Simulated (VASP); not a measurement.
# DyAgH2 (P6_3/mmc) in VASP: relaxation of cell and atoms with PBE

Aim: the relaxation of cell and atoms of DyAgH2 with PBE.

Everything below comes from runs of VASP 6.6.1. Logs are shortened: lines on timing, memory, paths and dates and some standing lists are left out, and cuts for length are marked.

## Step 1: The cell of the first run

The structure is hexagonal, space group P6_3/mmc (No. 194). Conventional cell: a = 4.055 Å, b = 4.055 Å, c = 10.012 Å, α = 90.00°, β = 90.00°, γ = 120.00°. Within 3.8 Å of Dy (site symmetry -6m2) lie 8 H at 2.90 to 3.15 Å and 6 Ag at 3.43 Å. Within 3.1 Å of Ag (site symmetry -3m) lie 6 H at 2.37 Å. Within 3.2 Å of H (site symmetry 3m) lie 3 Ag at 2.37 Å and 3 H at 2.47 Å and 4 Dy at 2.90 to 3.15 Å.

The cell was generated, and may not be a known phase.

## Step 2: Relaxation of cell and atoms, PBE

File INCAR:

```
  PREC = Accurate
  ENCUT = 500
  EDIFF = 1E-7
  ISMEAR = 0
  SIGMA = 0.2
  LREAL = False
  LASPH = True
  NELM = 200
  ALGO = Normal
  ISIF = 3
  LWAVE = False
  LCHARG = False
  GGA = PE
  IBRION = 2
  NSW = 36
  EDIFFG = -0.08
  GGA_COMPAT = False
  NELMIN = 4
  LMAXMIX = 6
```

File KPOINTS:

```
regular mesh
0
Gamma
  5 5 2
```

File POSCAR:

```
DyAgH2
1.0
    4.0545949800      0.0000000000      0.0000000000
   -2.0272974900      3.5113822600      0.0000000000
    0.0000000000      0.0000000000     10.0118286800
Dy Ag H
2 2 4
Direct
    0.3333333300      0.6666666700      0.2500000000
    0.6666666700      0.3333333300      0.7500000000
    0.0000000000      0.0000000000      0.0000000000
    0.0000000000      0.0000000000      0.5000000000
    0.3333333300      0.6666666700      0.9605100200
    0.6666666700      0.3333333300      0.4605100200
    0.3333333300      0.6666666700      0.5394899800
    0.6666666700      0.3333333300      0.0394899800
```

Potentials or basis: VASP PAW PBE potentials, release 64 (Dy_3, Ag, H), 4f in core.

On the command line:

```sh
$ cat potpaw_PBE.64/Dy_3/POTCAR potpaw_PBE.64/Ag/POTCAR potpaw_PBE.64/H/POTCAR > POTCAR
$ mpirun -np 1 vasp_std > vasp.out
```

OUTCAR:

```text
PREC = Accurate
   ENCUT = 500
   EDIFF = 1E-7
   ISMEAR = 0
   LREAL = False
   LASPH = True
   NELM = 200
   ISIF = 3
   GGA = PE
   IBRION = 2
   NSW = 36
   EDIFFG = -0.08
   NELMIN = 4

 ion  position               nearest neighbor table
   1  0.333  0.667  0.250-   3 3.43   4 3.43   3 3.43   4 3.43   3 3.43   4 3.43
   2  0.667  0.333  0.750-   3 3.43   4 3.43   3 3.43   4 3.43   3 3.43   4 3.43
   3  0.000  0.000  0.000-   1 3.43   2 3.43   2 3.43   1 3.43   2 3.43   1 3.43
   4  0.000  0.000  0.500-   1 3.43   2 3.43   2 3.43   1 3.43   2 3.43   1 3.43
   5  0.333  0.667  0.961-
   6  0.667  0.333  0.461-
   7  0.333  0.667  0.539-
   8  0.667  0.333  0.039-

  LATTYP: Found a hexagonal cell.
 ALAT       =     4.0545949800
 C/A-ratio  =     2.4692549390

  Lattice vectors:

 A1 = (   4.0545949800,   0.0000000000,   0.0000000000)
 A2 = (  -2.0272974900,   3.5113822600,   0.0000000000)
 A3 = (   0.0000000000,   0.0000000000,  10.0118286800)

Analysis of symmetry for initial positions (statically):
=====================================================================
 Subroutine PRICEL returns:
 Original cell was already a primitive cell.

 Routine SETGRP: Setting up the symmetry group for a
 hexagonal supercell.

 Subroutine GETGRP returns: Found 24 space group operations
 (whereof 12 operations were pure point group operations)
 out of a pool of 24 trial point group operations.

The static configuration has the point symmetry D_3d.
 The point group associated with its full space group is D_6h.

Analysis of symmetry for dynamics (positions and initial velocities):
=====================================================================
 Subroutine PRICEL returns:
 Original cell was already a primitive cell.

 Routine SETGRP: Setting up the symmetry group for a
 hexagonal supercell.

 Subroutine GETGRP returns: Found 24 space group operations
 (whereof 12 operations were pure point group operations)
 out of a pool of 24 trial point group operations.

The dynamic configuration has the point symmetry D_3d.
 The point group associated with its full space group is D_6h.

 Subroutine INISYM returns: Found 24 space group operations
 (whereof 12 operations are pure point group operations),
 and found     1 'primitive' translations

----------------------------------------------------------------------------------------

                                     Primitive cell

  volume of cell :     142.5407

  direct lattice vectors                    reciprocal lattice vectors
     4.054594980  0.000000000  0.000000000     0.246633759  0.142394067  0.000000000
    -2.027297490  3.511382260  0.000000000     0.000000000  0.284788134  0.000000000
     0.000000000  0.000000000 10.011828680     0.000000000  0.000000000  0.099881853

  length of vectors
     4.054594980  4.054594985 10.011828680     0.284788134  0.284788134  0.099881853

  position of ions in fractional coordinates (direct lattice)
     0.333333330  0.666666670  0.250000000
     0.666666670  0.333333330  0.750000000
     0.000000000  0.000000000  0.000000000
     0.000000000  0.000000000  0.500000000
     0.333333330  0.666666670  0.960510020
     0.666666670  0.333333330  0.460510020
     0.333333330  0.666666670  0.539489980
     0.666666670  0.333333330  0.039489980

  ion indices of the primitive-cell ions
   primitive index   ion index
                 1           1
                 2           2
                 3           3
                 4           4
                 5           5
                 6           6
                 7           7
                 8           8

----------------------------------------------------------------------------------------

 KPOINTS: regular mesh

Automatic generation of k-mesh.
 Grid dimensions read from file:
 generate k-points for:    5    5    2

 Generating k-lattice:

  Cartesian coordinates                     Fractional coordinates (reciprocal lattice)
     0.049326752  0.028478813  0.000000000     0.200000000  0.000000000  0.000000000
     0.000000000  0.056957627  0.000000000     0.000000000  0.200000000  0.000000000
     0.000000000  0.000000000  0.049940926     0.000000000  0.000000000  0.500000000

  Length of vectors
     0.056957627  0.056957627  0.049940926

  Shift w.r.t. Gamma in fractional coordinates (k-lattice)
     0.000000000  0.000000000  0.000000000

 Subroutine IBZKPT returns following result:
 ===========================================

 Found     10 irreducible k-points:

 Following reciprocal coordinates:
            Coordinates               Weight
  0.000000  0.000000  0.000000      1.000000
  0.200000  0.000000  0.000000      6.000000
  0.400000 -0.000000  0.000000      6.000000
  0.200000  0.200000  0.000000      6.000000
  0.400000  0.200000  0.000000      6.000000
  0.000000  0.000000  0.500000      1.000000
  0.200000  0.000000  0.500000      6.000000
  0.400000 -0.000000  0.500000      6.000000
  0.200000  0.200000  0.500000      6.000000
  0.400000  0.200000  0.500000      6.000000
   k-points           NKPTS =     10   k-points in BZ     NKDIM =     10   number of bands    NBANDS=     27
   number of dos      NEDOS =    301   number of ions     NIONS =      8
   total plane-waves  NPLWV =  72000
   dimension x,y,z NGX =    30 NGY =   30 NGZ =   80
   dimension x,y,z NGXF=    60 NGYF=   60 NGZF=  160
   ions per type =               2   2   4
   NGX,Y,Z   is equivalent  to a cutoff of  12.30, 12.30, 13.28 a.u.
   NGXF,Y,Z  is equivalent  to a cutoff of  24.60, 24.60, 26.57 a.u.
 SYSTEM =  unknown system
   PREC   = accura    normal or accurate (medium, high low for compatibility)
   ISTART =      0    job   : 0-new  1-cont  2-samecut
   ICHARG =      2    charge: 1-file 2-atom 10-const
   ISPIN  =      1    spin polarized calculation?
   LNONCOLLINEAR =      F non collinear calculations
   LSORBIT =      F    spin-orbit coupling
   LASPH  =      T    aspherical Exc in radial PAW
   ENCUT  =  500.0 eV  36.75 Ry    6.06 a.u.   7.39  7.39 18.25*2*pi/ulx,y,z
   NELM   =    200;   NELMIN=  4; NELMDL= -5     # of ELM steps
   EDIFF  = 0.1E-06   stopping-criterion for ELM
   LREAL  =      F    real-space projection
   EDIFFG = -.8E-01   stopping-criterion for IOM
   NSW    =     36    number of steps for IOM
   IBRION =      2    ionic relax: 0-MD 1-quasi-New 2-CG
   NFREE  =      1    steps in history (QN), initial steepest desc. (CG)
   ISIF   =      3    stress and relaxation
   ISYM   =      2    0-nonsym 1-usesym 2-fastsym
   POTIM  = 0.5000    time-step for ionic-motion
   TEBEG  =    0.0;   TEEND  =   0.0 temperature during run
   PSTRESS=    0.0 pullay stress
   NELECT =      44.0000    total number of electrons
   NUPDOWN=      -1.0000    fix difference up-down
   EMIN   =  10.00;   EMAX   =-10.00  energy-range for DOS
   EFERMI =   0.00;   METHOD = LEGACY
   ISMEAR =     0;   SIGMA  =   0.20  broadening in eV -4-tet -1-fermi 0-gaus
   EFERMI_NEDOS =   21; number of points for ismear=-14 and -15
   IALGO  =     38    algorithm
   IMIX   =      4    mixing-type and parameters
     AMIX     =   0.40;   BMIX     =  1.00
     AMIX_MAG =   1.60;   BMIX_MAG =  1.00
  volume/ion in A,a.u.               =      17.82       120.24
  Fermi-wavevector in a.u.,A,eV,Ry     =   1.106401  2.090796 16.655219  1.224124
  Thomas-Fermi vector in A             =   2.242902
   LORBIT       =      0    0 simple, 1 ext, 2 COOP (PROOUT), +10 PAW based schemes
   GGA     = PE    functional components
   LHFCALC =     F    Hartree Fock is set to
   AEXX    =    0.0000 exact exchange contribution
   IVDW    =     0    specifies the selected vdW correction
   LEPSILON=     F    determine dielectric tensor
   LRPA    =     F    only Hartree local field effects (RPA)
 conjugate gradient relaxation of ions
 non-spin polarized calculation
 Gauss-broadening in eV      SIGMA  =   0.20
  energy-cutoff  :      500.00
  volume of cell :      142.54
 maximum number of plane-waves:      3691
 NGX is ok and might be reduce to    30
   NGX = 15   NGY = 15   NGZ = 37

--------------------------------------- Ionic step        1  -------------------------------------------

 number of electron      44.0000011 magnetization

 Free energy of the ion-electron system (eV)
  ---------------------------------------------------
  ext. energy  EPLUGINS =         0.00000000
  ---------------------------------------------------
  free energy    TOTEN  =       -25.07764018 eV

  energy without entropy =      -24.99723591  energy(sigma->0) =      -25.03743805

 E-fermi :   3.0807     XC(G=0):  -9.5240

 val. band max:        3.0326255855   @ k =   0.2000   0.2000   0.0000
 cond. band min:       3.1535961417   @ k =   0.4000   0.2000   0.5000
 fundamental gap:      0.1209705562
 Fermi energy:         3.0806959718

 k-point     1 :       0.0000    0.0000    0.0000
  band No.  band energies     occupation
      1     -21.5681      2.00000
      2     -21.5603      2.00000
      3     -21.3689      2.00000
      4     -21.3689      2.00000
      5     -21.3684      2.00000
      6     -21.3684      2.00000
[... 408 lines left out ...]
  FREE ENERGIE OF THE ION-ELECTRON SYSTEM (eV)
  ---------------------------------------------------
  free  energy   TOTEN  =       -27.2990396138 eV

  energy  without entropy=      -27.2357888883  energy(sigma->0) =      -27.26741425

[... ionic steps 4 to 7 ...]

--------------------------------------- Ionic step        8  -------------------------------------------

 number of electron      43.9999992 magnetization

------------------------ aborting loop because EDIFF is reached ----------------------------------------

  FORCE on cell =-STRESS in cart. coord.  units (eV):
  Direction    XX          YY          ZZ          XY          YZ          ZX
  --------------------------------------------------------------------------------------
  -------------------------------------------------------------------------------------
  Total       -0.4649013     -0.4649013     -1.0326106     -0.0000000      0.0000000      0.0000000
  in kB       -7.0246666     -7.0246666    -15.6027651     -0.0000000      0.0000000      0.0000000
  external PRESSURE =      -9.8840328 kB  Pullay stress =       0.0000000 kB
[... 69 lines left out ...]
  energy  without entropy=      -29.2534097736  energy(sigma->0) =      -29.26423146

--------------------------------------- Ionic step       10  -------------------------------------------

 number of electron      44.0000001 magnetization

 Free energy of the ion-electron system (eV)
  ---------------------------------------------------
  ext. energy  EPLUGINS =         0.00000000
  ---------------------------------------------------
  free energy    TOTEN  =       -29.28664036 eV

  energy without entropy =      -29.26750771  energy(sigma->0) =      -29.27707404

 E-fermi :   4.9253     XC(G=0): -10.9060

 val. band max:        4.8525259037   @ k =   0.4000   0.2000   0.0000
 cond. band min:       5.1925464978   @ k =   0.2000   0.0000   0.0000
 fundamental gap:      0.3400205942
 Fermi energy:         4.9252612649

 k-point     1 :       0.0000    0.0000    0.0000
  band No.  band energies     occupation
      1     -18.6377      2.00000
      2     -18.4936      2.00000
      3     -18.4936      2.00000
      4     -18.4594      2.00000
      5     -18.4590      2.00000
      6     -18.4590      2.00000
[... 324 lines left out ...]
  FREE ENERGIE OF THE ION-ELECTRON SYSTEM (eV)
  ---------------------------------------------------
  free  energy   TOTEN  =       -29.2866403639 eV

  energy  without entropy=      -29.2675077099  energy(sigma->0) =      -29.27707404

 reached required accuracy - stopping structural energy minimisation
```

Run time: 5 min. Hardware: 1 thread of Intel Xeon Platinum 8559C (Emerald Rapids), shared host; peak memory 0.29 GiB.

Results:

* Free energy: -29.2866 eV
* Relaxed volume: 13.06 Å³/atom
* Relaxed cell: a = 4.219 Å, b = 4.219 Å, c = 6.776 Å, α = 90.00°, β = 90.00°, γ = 120.00°
* Space group after relaxing (to 0.1 Å): P6_3/mmc (No. 194)
* Energy gained by relaxing: 526.1 meV/atom
* Ionic steps: 10
* Pressure after relaxing: -0.1 GPa
* Largest force after relaxing: 0.007 eV/Å
* Band gap on the k mesh: zero (bands 22 and 23 overlap by 1.78 eV)

Forces in eV/Å, atoms in the order of the input:
```
Dy   0.000  0.000  0.000
Dy   0.000  0.000  0.000
Ag   0.000  0.000  0.000
Ag   0.000  0.000  0.000
H    0.000  0.000  0.007
H    0.000  0.000  0.007
H    0.000  0.000 -0.007
H    0.000  0.000 -0.007
```

Stress tensor (GPa, compression positive):
```
-0.46  0.00  0.00
 0.00 -0.46  0.00
 0.00  0.00  0.75
```

Step by step:
```
step  energy change (eV)  largest force (eV/Å)  pressure (GPa)  volume (Å³)
   1              0.0000                0.6131          -11.97       142.54
   2             -1.8474                0.8406           -5.76       116.74
   3             -2.2214                0.9790            1.11       105.24
   4             -2.2328                1.0110            3.03       102.91
   5             -2.7775                0.9348            3.95       101.51
   6             -3.7900                0.6030            9.68        95.53
   7             -4.1826                0.1999           -0.79       105.77
   8             -4.1829                0.1902           -0.99       106.03
   9             -4.1974                0.1424           -0.78       105.65
  10             -4.2090                0.0066           -0.05       104.46
```

Final structure:
```
CELL_PARAMETERS angstrom
4.21924 0.00000 0.00000
-2.10962 3.65397 0.00000
0.00000 0.00000 6.77554
ATOMIC_POSITIONS crystal
Dy 0.33333 0.66667 0.25000
Dy 0.66667 0.33333 0.75000
Ag 0.00000 0.00000 0.00000
Ag 0.00000 0.00000 0.50000
H 0.33333 0.66667 0.90634
H 0.66667 0.33333 0.40634
H 0.33333 0.66667 0.59366
H 0.66667 0.33333 0.09366
```

Levels at points of the mesh, in eV from the Fermi level:
```
           k point  band 20  band 21  band 22  band 23  band 24  band 25
(0.00, 0.00, 0.00)    -0.52     0.64     0.64     1.28     1.71     2.70
(0.00, 0.00, 0.50)    -2.45     1.24     1.24     1.24     1.24     2.31
```

Caveat: the volume moved by over 15 % at a fixed basis, so the end points are rough; spin-orbit coupling is left out, which moves the levels of the heavy elements; the 4f electrons are frozen in the core, so they carry no moment and show no levels. Spin polarisation is off, so any magnetic state and its effect on volume and gap are missing.

The gap in the log of VASP goes by the Fermi energy; the results here count the filled bands.